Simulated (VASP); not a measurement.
Set up this calculation in VASP 6.6.1, as the native input.

| Property | Result |
| --- | --- |
| Task | relaxation of cell and atoms |
| Functional | PBEsol |
| Potentials or basis | VASP PAW PBE potentials, release 64 (Pb_d, O) |
| Cutoff | 600 eV |
| k mesh | 12 × 12 × 6 |
| Occupations | gaussian, width 0.02 eV |
| Spin | no spin polarisation |
| Dipole correction | no |
| Further INCAR settings | ALGO = Normal; EDIFF = 1e-06; IBRION = 2; EDIFFG = -0.01; NSW = 80; ISIF = 3 |

The structure of PbO2 lies in POSCAR:

```
PbO2
1.0
    3.3711887778      0.0000000000      0.0000000000
   -1.6855943889      2.9195351225      0.0000000000
    0.0000000000      0.0000000000      4.8272507637
Pb O
1 2
Direct
    0.0000000000      0.0000000000      0.0000000000
    0.6666666667      0.3333333333      0.7818968709
    0.3333333333      0.6666666667      0.2181031291
```

One way to write it, as run:

INCAR

```
SYSTEM = PbO2
PREC = Accurate
ENCUT = 600
EDIFF = 1E-6
ISMEAR = 0
SIGMA = 0.02
LREAL = .FALSE.
LASPH = .TRUE.
NELM = 100
ALGO = Normal
ISIF = 3
LWAVE = .FALSE.
LCHARG = .FALSE.
GGA = PS
IBRION = 2
NSW = 80
EDIFFG = -0.01
```

KPOINTS

```
Automatic mesh
0
G
  12 12 6
  0 0 0
```

Potentials or basis: VASP PAW PBE potentials, release 64 (Pb_d, O).

The run is started by

```bash
$ cat potpaw_PBE.64/Pb_d/POTCAR potpaw_PBE.64/O/POTCAR > POTCAR
$ mpirun -np 1 vasp_std > vasp.out
```

It gave:

```
Relaxed volume                        : 15.36 Å³/atom
Relaxed cell                          : a = 3.377 Å, b = 3.377 Å, c = 4.666 Å, α = 90.00°, β = 90.00°, γ = 120.00°
Space group after relaxing (to 0.1 Å) : P-3m1 (No. 164)
Energy gained by relaxing             : 0.6 meV/atom
Ionic steps                           : 12
Pressure after relaxing               : 0.0 GPa
Largest force after relaxing          : 0.009 eV/Å
Band gap on the k mesh                : 0.53 eV (least direct gap 0.64 eV)
```

Caveat: the PAW data sets were made with another functional, which shifts forces and pressure a little; spin-orbit coupling is left out, which moves the levels of the heavy elements.

It took 8.6 min on 1 thread of AMD EPYC 7R32 (Zen 2) (shared host), peak memory 0.23 GiB.
